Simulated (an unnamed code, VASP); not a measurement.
BaTiO3: VASP beside the unnamed code

INCAR

```
  PREC = Accurate
  ENCUT = 1340
  EDIFF = 1E-6
  ISMEAR = 0
  SIGMA = 0.05
  LREAL = False
  LASPH = True
  NELM = 120
  ALGO = Normal
  ISIF = 2
  LWAVE = False
  LCHARG = False
  GGA = PE
  NBANDS = 28
  GGA_COMPAT = False
```

File KPOINTS:

```
regular mesh
0
Gamma
  6 6 6
```

POSCAR

```
BaTiO3
1.0
    2.8630706910      1.6529946342      2.3563003940
   -2.8630706910      1.6529946342      2.3563003940
    0.0000000000     -3.3059892684      2.3563003940
Ba Ti O
1 1 3
Direct
    0.0261742258      0.0261742258      0.0261742258
    0.5191875227      0.5191875227      0.5191875227
    0.4883938465      0.4883938465      0.9777702638
    0.4883938465      0.9777702638      0.4883938465
    0.9777702638      0.4883938465      0.4883938465
```

Input for the unnamed code:

```yaml
crystal:
  lattice:
    - [2.863070691, 1.6529946342, 2.356300394]
    - [-2.863070691, 1.6529946342, 2.356300394]
    - [0.0, -3.3059892684, 2.356300394]
  atoms:
    - { symbol: Ba, position: [0.0261742258, 0.0261742258, 0.0261742258] }
    - { symbol: Ti, position: [0.5191875227, 0.5191875227, 0.5191875227] }
    - { symbol: O, position: [0.4883938465, 0.4883938465, 0.9777702638] }
    - { symbol: O, position: [0.4883938465, 0.9777702638, 0.4883938465] }
    - { symbol: O, position: [0.9777702638, 0.4883938465, 0.4883938465] }
basis:
  ecutwfc: 420
kpoints:
  mp_grid: { grid: [6, 6, 6] }
hamiltonian:
  xc: pbe
scf:
  occupations: { method: gaussian, width: 0.05 }
output:
  forces: true
  stress: true
  eigenvalues: true
```

Change from the starting cell: all Ba atoms moved -0.150 Å, as atom 1 towards its neighbour atom 2 (Ti) at 3.434 Å.

Alike in both runs: task single point; functional PBE; k mesh 6 × 6 × 6; occupations gaussian, width 0.05 eV; no spin polarisation.

|  | VASP | unnamed code |
| --- | --- | --- |
| version | VASP 6.6.1 | unnamed code |
| potentials or method | VASP PAW PBE potentials, release 64 (Ba_sv, Ti_sv, O_h) | scalar-relativistic, plane waves, PAW |
| plane-wave cutoff (eV) | 1340 | 420 |
| valence electrons in the cell | 40 | 40 |

```csv
,VASP,unnamed code,unnamed code less VASP
gap on the k mesh at the Fermi level (eV),2.60,2.63,+0.029
least direct gap on the mesh (eV),3.16,3.17,+0.004
pressure (GPa),2.4,1.0,-1.43
"traceless stress, the component that is largest in VASP (GPa)",0.97,0.86,-0.105
rms of the force components (eV/Å),0.292,0.255,-0.0370
```

Atom by atom the forces differ by 0.050 eV/Å (rms over components). With one functional, cell and mesh, what is left measures potentials, basis and numerics.

Neither program's run includes spin-orbit coupling.

Time and hardware:

|  | VASP | unnamed code |
| --- | --- | --- |
| wall time | not given | 4.8 s |
| run on | 1 core | 1 thread |
| processor | Intel Xeon Platinum 8375C (Ice Lake) | Arm Neoverse V2 |
| launch command | `mpirun -np 1 vasp_std > vasp.out` | `dft run input.yaml --threads 1 --pin off --max-ram 2560MiB --backend cpu --events-out ev --progress --plain --runs-dir out` |

Each time is that of a single run on a shared host, so it is rough. A time includes anything else that the run computed. The unnamed code was a development build. These times show the scale of the cost.
